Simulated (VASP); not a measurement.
# B3N2Cl (P4/mmm) in VASP: further runs

B3N2Cl is run at these levels: PBE; tasks: single point, relaxation of cell and atoms.

Everything below comes from runs of VASP 6.6.1. Logs are shortened: lines on timing, memory, paths and dates and some standing lists are left out, and cuts for length are marked.

### Step 1. The cell of the first run

It takes space group P4/mmm (No. 123, tetragonal). Conventional cell: a = 2.395 Å, b = 2.395 Å, c = 12.518 Å, α = 90.00°, β = 90.00°, γ = 90.00°. Within 2.3 Å of B (site symmetry 4mm) lie 4 N at 1.71 Å and 1 B at 1.75 Å. B (site symmetry 4/mmm) has 2 B at 1.75 Å within 2.3 Å. Within 2.3 Å of N (site symmetry 4mm) lie 4 B at 1.71 Å. Cl (site symmetry 4/mmm) has 4 Cl at 2.39 Å within 3.2 Å.

The cell was generated, and may not be a known phase.

### Step 2. Single point, PBE

Input file INCAR:

```
SYSTEM = B3N2Cl
PREC = Accurate ; ENCUT = 520
EDIFF = 1E-7 ; ISMEAR = 0
SIGMA = 0.1 ; LREAL = .FALSE.
LASPH = .TRUE. ; NELM = 60
ALGO = Normal ; ISIF = 2
LWAVE = .FALSE. ; LCHARG = .FALSE.
GGA = PE ; NBANDS = 22
```

Input file KPOINTS:

```
regular mesh
0
G
  16 16 4
  0 0 0
```

Input file POSCAR:

```
B3N2Cl
1.0
    2.3949263160      0.0000000000      0.0000000000
    0.0000000000      2.3949263160      0.0000000000
    0.0000000000      0.0000000000     12.5175240239
B N Cl
3 2 1
Direct
    0.5000000000      0.5000000000      0.3600498950
    0.5000000000      0.5000000000      0.5000000000
    0.5000000000      0.5000000000      0.6399501050
    0.0000000000      0.0000000000      0.3425109793
    0.0000000000      0.0000000000      0.6574890207
    0.0000000000      0.0000000000      0.0000000000
```

Potentials or basis: VASP PAW PBE potentials, release 64 (B, N, Cl).

On the command line:

```
> cat potpaw_PBE.64/B/POTCAR potpaw_PBE.64/N/POTCAR potpaw_PBE.64/Cl/POTCAR > POTCAR
> mpirun -np 1 vasp_std > vasp.out
```

OUTCAR:

```text
SYSTEM = B3N2Cl
   PREC = Accurate
   ENCUT = 520
   EDIFF = 1E-7
   ISMEAR = 0
   LREAL = .FALSE.
   LASPH = .TRUE.
   NELM = 60
   ISIF = 2
   GGA = PE

 ion  position               nearest neighbor table
   1  0.500  0.500  0.360-   4 1.71   4 1.71   4 1.71   4 1.71   2 1.75
   2  0.500  0.500  0.500-   1 1.75   3 1.75
   3  0.500  0.500  0.640-   5 1.71   5 1.71   5 1.71   5 1.71   2 1.75
   4  0.000  0.000  0.343-   1 1.71   1 1.71   1 1.71   1 1.71
   5  0.000  0.000  0.657-   3 1.71   3 1.71   3 1.71   3 1.71
   6  0.000  0.000  0.000-

  LATTYP: Found a simple tetragonal cell.
 ALAT       =     2.3949263160
 C/A-ratio  =     5.2266844037

  Lattice vectors:

 A1 = (   2.3949263160,   0.0000000000,   0.0000000000)
 A2 = (   0.0000000000,   2.3949263160,   0.0000000000)
 A3 = (   0.0000000000,   0.0000000000,  12.5175240239)

Analysis of symmetry for initial positions (statically):
=====================================================================
 Subroutine PRICEL returns:
 Original cell was already a primitive cell.

 Routine SETGRP: Setting up the symmetry group for a
 simple tetragonal supercell.

 Subroutine GETGRP returns: Found 16 space group operations
 (whereof 16 operations were pure point group operations)
 out of a pool of 16 trial point group operations.

The static configuration has the point symmetry D_4h.

Analysis of symmetry for dynamics (positions and initial velocities):
=====================================================================
 Subroutine PRICEL returns:
 Original cell was already a primitive cell.

 Routine SETGRP: Setting up the symmetry group for a
 simple tetragonal supercell.

 Subroutine GETGRP returns: Found 16 space group operations
 (whereof 16 operations were pure point group operations)
 out of a pool of 16 trial point group operations.

The dynamic configuration has the point symmetry D_4h.

 Subroutine INISYM returns: Found 16 space group operations
 (whereof 16 operations are pure point group operations),
 and found     1 'primitive' translations

----------------------------------------------------------------------------------------

                                     Primitive cell

  volume of cell :      71.7964

  direct lattice vectors                    reciprocal lattice vectors
     2.394926316  0.000000000  0.000000000     0.417549381  0.000000000  0.000000000
     0.000000000  2.394926316  0.000000000     0.000000000  0.417549381  0.000000000
     0.000000000  0.000000000 12.517524024     0.000000000  0.000000000  0.079888003

  length of vectors
     2.394926316  2.394926316 12.517524024     0.417549381  0.417549381  0.079888003

  position of ions in fractional coordinates (direct lattice)
     0.500000000  0.500000000  0.360049895
     0.500000000  0.500000000  0.500000000
     0.500000000  0.500000000  0.639950105
     0.000000000  0.000000000  0.342510979
     0.000000000  0.000000000  0.657489021
     0.000000000  0.000000000  0.000000000

  ion indices of the primitive-cell ions
   primitive index   ion index
                 1           1
                 2           2
                 3           3
                 4           4
                 5           5
                 6           6

----------------------------------------------------------------------------------------

 KPOINTS: regular mesh

Automatic generation of k-mesh.
 Grid dimensions read from file:
 generate k-points for:   16   16    4

 Generating k-lattice:

  Cartesian coordinates                     Fractional coordinates (reciprocal lattice)
     0.026096836  0.000000000  0.000000000     0.062500000  0.000000000  0.000000000
     0.000000000  0.026096836  0.000000000     0.000000000  0.062500000  0.000000000
     0.000000000  0.000000000  0.019972001     0.000000000  0.000000000  0.250000000

  Length of vectors
     0.026096836  0.026096836  0.019972001

  Shift w.r.t. Gamma in fractional coordinates (k-lattice)
     0.000000000  0.000000000  0.000000000

 Subroutine IBZKPT returns following result:
 ===========================================

 Found    135 irreducible k-points:

 Following reciprocal coordinates:
            Coordinates               Weight
  0.000000  0.000000  0.000000      1.000000
  0.062500  0.000000  0.000000      4.000000
  0.125000  0.000000  0.000000      4.000000
  0.187500  0.000000  0.000000      4.000000
  0.250000  0.000000  0.000000      4.000000
  0.312500  0.000000  0.000000      4.000000
[... 16 lines left out ...]
  0.437500  0.125000  0.000000      8.000000
  0.500000  0.125000  0.000000      4.000000
 [... further k-points ...]
   k-points           NKPTS =    135   k-points in BZ     NKDIM =    135   number of bands    NBANDS=     22
   number of dos      NEDOS =    301   number of ions     NIONS =      6
   total plane-waves  NPLWV =  31104
   dimension x,y,z NGX =    18 NGY =   18 NGZ =   96
   dimension x,y,z NGXF=    36 NGYF=   36 NGZF=  192
[... 88 lines left out ...]
      6      -2.4361      2.00000
[... 14 lines left out ...]
     21      11.8013      0.00000
     22      13.0833      0.00000

 k-point     3 :       0.1250    0.0000    0.0000
  band No.  band energies     occupation
      1     -15.3826      2.00000
      2     -15.3608      2.00000
      3     -15.1550      2.00000
      4      -7.1352      2.00000
      5      -4.0079      2.00000
      6      -2.2308      2.00000
[... 14 lines left out ...]
     21      12.0549      0.00000
     22      13.8737      0.00000

 k-point     4 :       0.1875    0.0000    0.0000
  band No.  band energies     occupation
      1     -15.0246      2.00000
      2     -15.0035      2.00000
      3     -14.8181      2.00000
      4      -6.7663      2.00000
      5      -3.6883      2.00000
      6      -2.1934      2.00000
[... 14 lines left out ...]
     21      12.0409      0.00000
     22      14.5178      0.00000

 k-point     5 :       0.2500    0.0000    0.0000
  band No.  band energies     occupation
      1     -14.5563      2.00000
      2     -14.5111      2.00000
      3     -14.3631      2.00000
      4      -6.3236      2.00000
      5      -3.9423      2.00000
      6      -3.5127      2.00000
[... 14 lines left out ...]
     21      11.9047      0.00000
     22      14.0164      0.00000

 k-point     6 :       0.3125    0.0000    0.0000
  band No.  band energies     occupation
      1     -13.9931      2.00000
      2     -13.9293      2.00000
      3     -13.8159      2.00000
      4      -6.1607      2.00000
      5      -5.1589      2.00000
      6      -4.3428      2.00000
[... 14 lines left out ...]
     21      11.9803      0.00000
     22      12.6841      0.00000

 k-point     7 :       0.3750    0.0000    0.0000
  band No.  band energies     occupation
      1     -13.3876      2.00000
      2     -13.3291      2.00000
      3     -13.2316      2.00000
      4      -6.8441      2.00000
      5      -6.3397      2.00000
      6      -4.2119      2.00000
[... 324 lines left out ...]
      6      -3.2811      2.00000
[... 14 lines left out ...]
     21      12.5374      0.00000
     22      12.7314      0.00000

 k-point    21 :       0.3125    0.1250    0.0000
  band No.  band energies     occupation
      1     -13.7015      2.00000
      2     -13.6248      2.00000
      3     -13.5286      2.00000
      4      -5.8640      2.00000
      5      -4.9098      2.00000
      6      -4.1091      2.00000
[... 14 lines left out ...]
     21      12.4402      0.00000
     22      13.0667      0.00000

 k-point    22 :       0.3750    0.1250    0.0000
  band No.  band energies     occupation
      1     -13.0898      2.00000
      2     -13.0245      2.00000
      3     -12.9374      2.00000
      4      -6.5826      2.00000
      5      -6.1019      2.00000
      6      -3.9572      2.00000
[... 14 lines left out ...]
     21      12.3634      0.00000
     22      13.2900      0.00000

 k-point    23 :       0.4375    0.1250    0.0000
  band No.  band energies     occupation
      1     -12.5554      2.00000
      2     -12.5332      2.00000
      3     -12.4264      2.00000
      4      -7.3950      2.00000
      5      -6.9917      2.00000
      6      -4.9106      2.00000
[... 14 lines left out ...]
     21      12.8573      0.00000
     22      13.4314      0.00000

 k-point    24 :       0.5000    0.1250    0.0000
  band No.  band energies     occupation
      1     -12.3390      2.00000
      2     -12.3201      2.00000
      3     -12.2085      2.00000
      4      -7.7345      2.00000
      5      -7.3382      2.00000
      6      -5.2642      2.00000
[... 14 lines left out ...]
     21      13.5208      0.00000
     22      13.6674      0.00000

 [... further k-points ...]

------------------------ aborting loop because EDIFF is reached ----------------------------------------

  FORCE on cell =-STRESS in cart. coord.  units (eV):
  Direction    XX          YY          ZZ          XY          YZ          ZX
  --------------------------------------------------------------------------------------
  -------------------------------------------------------------------------------------
  Total       -0.0417148     -0.0417148     -0.0207622      0.0000000      0.0000000      0.0000000
  in kB       -0.9308886     -0.9308886     -0.4633210      0.0000000      0.0000000      0.0000000
  external PRESSURE =      -0.7750327 kB  Pullay stress =       0.0000000 kB

 VOLUME and BASIS-vectors are now :
 -----------------------------------------------------------------------------
  energy-cutoff  :      520.00
  volume of cell :       71.80
      direct lattice vectors                 reciprocal lattice vectors
     2.394926316  0.000000000  0.000000000     0.417549381  0.000000000  0.000000000
     0.000000000  2.394926316  0.000000000     0.000000000  0.417549381  0.000000000
     0.000000000  0.000000000 12.517524024     0.000000000  0.000000000  0.079888003

 POSITION                                       TOTAL-FORCE (eV/Angst)
 -----------------------------------------------------------------------------------
      1.19746      1.19746      4.50693        -0.000000      0.000000     -0.006312
      1.19746      1.19746      6.25876        -0.000000      0.000000      0.000000
      1.19746      1.19746      8.01059         0.000000      0.000000      0.006312
      0.00000      0.00000      4.28739        -0.000000      0.000000      0.002582
      0.00000      0.00000      8.23013        -0.000000      0.000000     -0.002582
      0.00000      0.00000      0.00000        -0.000000      0.000000      0.000000
 -----------------------------------------------------------------------------------
    total drift:                               -0.000000      0.000000      0.000000

  FREE ENERGIE OF THE ION-ELECTRON SYSTEM (eV)
  ---------------------------------------------------
  free  energy   TOTEN  =       -32.2887633485 eV

  energy  without entropy=      -32.2816336135  energy(sigma->0) =      -32.28519848
```

Run time: 4.5 min. Hardware: 1 thread of Intel Xeon 6975P-C (Granite Rapids), shared host; peak memory 0.3 GiB.

What came out:

| Property | Result |
| --- | --- |
| Free energy | -32.2888 eV |
| Pressure | -0.1 GPa |
| Largest force | 0.006 eV/Å |
| Band gap on the k mesh | zero (bands 13 and 14 overlap by 2.60 eV) |

Forces on the atoms (eV/Å):
```
B    0.000  0.000 -0.006
B    0.000  0.000  0.000
B    0.000  0.000  0.006
N    0.000  0.000  0.003
N    0.000  0.000 -0.003
Cl   0.000  0.000  0.000
```

Caveat: this functional lacks dispersion, which binds layers or chains, so the pressure and a relaxed spacing across them are unreliable.

### Step 3. Single point, PBE, collinear spin, ferromagnetic start

This run uses another cell than the first one, of 11.14 Å³/atom.

Input file INCAR:

```
SYSTEM = B3N2Cl
PREC = Accurate
ENCUT = 520
EDIFF = 1E-6
ISMEAR = 0
SIGMA = 0.1
LREAL = .FALSE.
LASPH = .TRUE.
NELM = 150
ALGO = Normal
ISIF = 2
LWAVE = .FALSE.
LCHARG = .FALSE.
ISPIN = 2
MAGMOM = 0 0 0 1 1 0
LORBIT = 11
GGA = PE
NBANDS = 26
```

Input file KPOINTS:

```
Automatic mesh
0
G
  8 8 2
  0 0 0
```

Input file POSCAR:

```
B3N2Cl
1.0
    2.4068825005      0.0000000000      0.0000000000
    0.0000000000      2.4068825005      0.0000000000
    0.0000000000      0.0000000000     11.5361047327
B N Cl
3 2 1
Direct
    0.5000000000      0.5000000000      0.3496514720
    0.5000000000      0.5000000000      0.5000000000
    0.5000000000      0.5000000000      0.6503485280
    0.0000000000      0.0000000000      0.3320106819
    0.0000000000      0.0000000000      0.6679893181
    0.0000000000      0.0000000000      0.0000000000
```

Potentials or basis: VASP PAW PBE potentials, release 64 (B, N, Cl).

On the command line:

```
> cat potpaw_PBE.64/B/POTCAR potpaw_PBE.64/N/POTCAR potpaw_PBE.64/Cl/POTCAR > POTCAR
> mpirun -np 1 vasp_std > vasp.out
```

It took 3 min on 1 thread of Intel Xeon 6975P-C (Granite Rapids), shared host; peak memory 0.23 GiB.

It converged, with:

| Property | Result |
| --- | --- |
| Free energy | -32.1992 eV |
| Pressure | -0.6 GPa |
| Largest force | 0.345 eV/Å |
| Band gap on the k mesh | zero (filled and empty bands overlap) |
| Net moment | -0.01 μB per cell |
| Valence electrons inside the program's atomic spheres | B 1.71, 1.69 (each value once); N 3.72; Cl 4.97 |

Forces on the atoms (eV/Å):
```
B    0.000  0.000  0.160
B    0.000  0.000  0.000
B    0.000  0.000 -0.160
N    0.000  0.000 -0.345
N    0.000  0.000  0.345
Cl   0.000  0.000  0.000
```

Stress tensor (GPa, compression positive):
```
-2.08  0.00  0.00
 0.00 -2.08  0.00
 0.00  0.00  2.36
```

Levels at points of the mesh, in eV from the Fermi level:
Spin up:
```csv
k point,band 10,band 11,band 12,band 13,band 14,band 15,band 16,band 17
"(0.00, 0.00, 0.00)",-2.29,-1.76,1.23,1.24,1.24,5.40,6.69,6.86
"(0.50, 0.00, 0.00)",-2.42,-1.95,0.68,0.69,0.96,2.69,6.10,6.23
"(0.50, 0.50, 0.00)",-4.04,-3.04,-1.01,-0.47,-0.07,-0.03,-0.03,1.69
"(0.00, 0.00, 0.50)",-2.29,-1.66,1.09,1.24,1.24,5.60,6.32,7.26
"(0.50, 0.00, 0.50)",-2.42,-2.00,0.68,0.69,0.98,2.69,5.84,6.10
"(0.50, 0.50, 0.50)",-4.04,-3.04,-1.02,-0.43,-0.09,-0.03,-0.03,1.69
```
Spin down:
| k point | band 9 | band 10 | band 11 | band 12 | band 13 | band 14 | band 15 | band 16 | band 17 | band 18 |
| --- | --- | --- | --- | --- | --- | --- | --- | --- | --- | --- |
| (0.00, 0.00, 0.00) | -2.29 | -2.29 | -1.76 | 1.22 | 1.23 | 1.23 | 5.40 | 6.69 | 6.86 | 7.30 |
| (0.50, 0.00, 0.00) | -3.08 | -2.42 | -1.95 | 0.68 | 0.69 | 0.96 | 2.68 | 6.11 | 6.23 | 6.60 |
| (0.50, 0.50, 0.00) | -6.24 | -4.04 | -3.04 | -1.01 | -0.47 | -0.07 | -0.02 | -0.02 | 1.69 | 2.07 |
| (0.00, 0.00, 0.50) | -2.29 | -2.29 | -1.66 | 1.09 | 1.23 | 1.23 | 5.60 | 6.32 | 7.26 | 7.30 |
| (0.50, 0.00, 0.50) | -3.03 | -2.42 | -2.01 | 0.68 | 0.69 | 0.98 | 2.68 | 5.84 | 6.11 | 7.20 |
| (0.50, 0.50, 0.50) | -6.24 | -4.04 | -3.04 | -1.03 | -0.44 | -0.10 | -0.02 | -0.02 | 1.69 | 2.07 |

Caveat: this functional lacks dispersion, which binds layers or chains, so the pressure and a relaxed spacing across them are unreliable.

### Step 4. Relaxation of cell and atoms, PBE

This run uses another cell than the first one, of 11.14 Å³/atom.

Input file INCAR:

```
SYSTEM = B3N2Cl
PREC = Accurate ; ENCUT = 600
EDIFF = 1E-7 ; ISMEAR = 0
SIGMA = 0.1 ; LREAL = .False.
LASPH = .True. ; NELM = 80
ALGO = Normal ; ISIF = 3
LWAVE = .False. ; LCHARG = .False.
GGA = PE ; IBRION = 2
NSW = 100 ; EDIFFG = -0.01
```

Input file KPOINTS:

```
Automatic mesh
0
Gamma
  16 16 4
  0 0 0
```

POSCAR is that of step 3.

On the command line:

```
> cat potpaw_PBE.64/B/POTCAR potpaw_PBE.64/N/POTCAR potpaw_PBE.64/Cl/POTCAR > POTCAR
> mpirun -np 1 vasp_std > vasp.out
```

It took 46 min on 1 thread of Intel Xeon 6975P-C (Granite Rapids), shared host; peak memory 0.33 GiB.

It converged, with:

```yaml
Free_energy: -32.2907 eV
Relaxed_volume: 11.66 Å³/atom
Relaxed_cell: a = 2.394 Å, b = 2.394 Å, c = 12.202 Å, α = 90.00°, β = 90.00°, γ = 90.00°
Space_group_after_relaxing_to_0.1_Å: P4/mmm (No. 123)
Energy_gained_by_relaxing: 2.4 meV/atom
Ionic_steps: 26
Pressure_after_relaxing: 0.0 GPa
Band_gap_on_the_k_mesh: zero (bands 13 and 14 overlap by 2.61 eV)
```

The path:
```csv
step,energy change (eV),largest force (eV/Å),pressure (GPa),volume (Å³)
1,0.0000,0.1819,-0.61,66.83
2,-0.0097,0.0669,0.88,66.42
3,-0.0097,0.0632,0.92,66.40
4,-0.0114,0.0261,-0.11,66.93
5,-0.0115,0.0162,0.03,66.86
6,-0.0115,0.0153,0.02,66.88
7,-0.0117,0.0194,0.01,66.96
8,-0.0119,0.0276,-0.03,67.10
9,-0.0120,0.0543,-0.09,67.39
10,-0.0120,0.0543,-0.08,67.39
11,-0.0121,0.0540,-0.08,67.41
12,-0.0122,0.0535,-0.06,67.45
13,-0.0123,0.0525,-0.04,67.52
14,-0.0127,0.0506,0.01,67.67
15,-0.0132,0.0470,0.12,67.97
16,-0.0137,0.0405,0.34,68.56
17,-0.0132,0.0539,0.82,69.75
18,-0.0137,0.0390,0.52,68.97
19,-0.0141,0.0228,0.34,69.28
20,-0.0144,0.0260,-0.04,69.90
21,-0.0144,0.0261,-0.02,69.86
22,-0.0143,0.0245,0.16,69.57
23,-0.0144,0.0256,0.01,69.81
24,-0.0144,0.0257,0.00,69.84
25,-0.0144,0.0172,0.00,69.87
26,-0.0145,0.0020,-0.01,69.94
```

Final structure:
```cif
data_structure
_symmetry_space_group_name_H-M 'P 1'
_symmetry_Int_Tables_number 1
_cell_length_a 2.3942
_cell_length_b 2.3942
_cell_length_c 12.2019
_cell_angle_alpha 90.000
_cell_angle_beta 90.000
_cell_angle_gamma 90.000
_cell_volume 69.94
loop_
_atom_site_label
_atom_site_type_symbol
_atom_site_fract_x
_atom_site_fract_y
_atom_site_fract_z
_atom_site_occupancy
B1 B 0.50000 0.50000 0.35638 1
B2 B 0.50000 0.50000 0.50000 1
B3 B 0.50000 0.50000 0.64362 1
N1 N 0.00000 0.00000 0.33842 1
N2 N 0.00000 0.00000 0.66158 1
Cl1 Cl 0.00000 0.00000 0.00000 1
```

Levels at points of the mesh, in eV from the Fermi level:
```tsv
k point	band 11	band 12	band 13	band 14	band 15	band 16
(0.00, 0.00, 0.00)	-2.11	0.99	1.26	1.26	4.89	6.64
(0.50, 0.00, 0.00)	-2.18	0.61	0.61	0.62	2.74	6.15
(0.50, 0.50, 0.00)	-3.04	-1.04	-0.58	-0.25	-0.25	-0.23
(0.00, 0.00, 0.50)	-2.06	0.90	1.26	1.26	5.08	6.20
(0.50, 0.00, 0.50)	-2.21	0.61	0.62	0.62	2.74	5.85
(0.50, 0.50, 0.50)	-3.04	-1.04	-0.56	-0.25	-0.25	-0.23
```

Caveat: this functional lacks dispersion, which binds layers or chains, so the pressure and a relaxed spacing across them are unreliable.

### Step 5. Overview

```tsv
task	spin	cell	k mesh	cutoff (eV)	gap on the mesh (eV)	pressure (GPa)	largest force (eV/Å)
single point	off	a = 2.395, b = 2.395, c = 12.518 Å, 6 atoms, atomic positions A	16 × 16 × 4	520	none	-0.1	0.01
single point	collinear, ferromagnetic start	a = 2.407, b = 2.407, c = 11.536 Å, 6 atoms, atomic positions B	8 × 8 × 2	520	none	-0.6	0.34
relaxation of cell and atoms	off	relaxed from a = 2.407, b = 2.407, c = 11.536 Å, 6 atoms, atomic positions B	16 × 16 × 4	600	none	0.0	-
```

Alike in all rows: level PBE; potentials or basis VASP PAW PBE potentials, release 64 (B, N, Cl); smearing gaussian 0.1 eV.

Caveats: this functional lacks dispersion, which binds layers or chains, so the pressure and a relaxed spacing across them are unreliable.

Absolute energies hang on the potentials; compare differences alone.
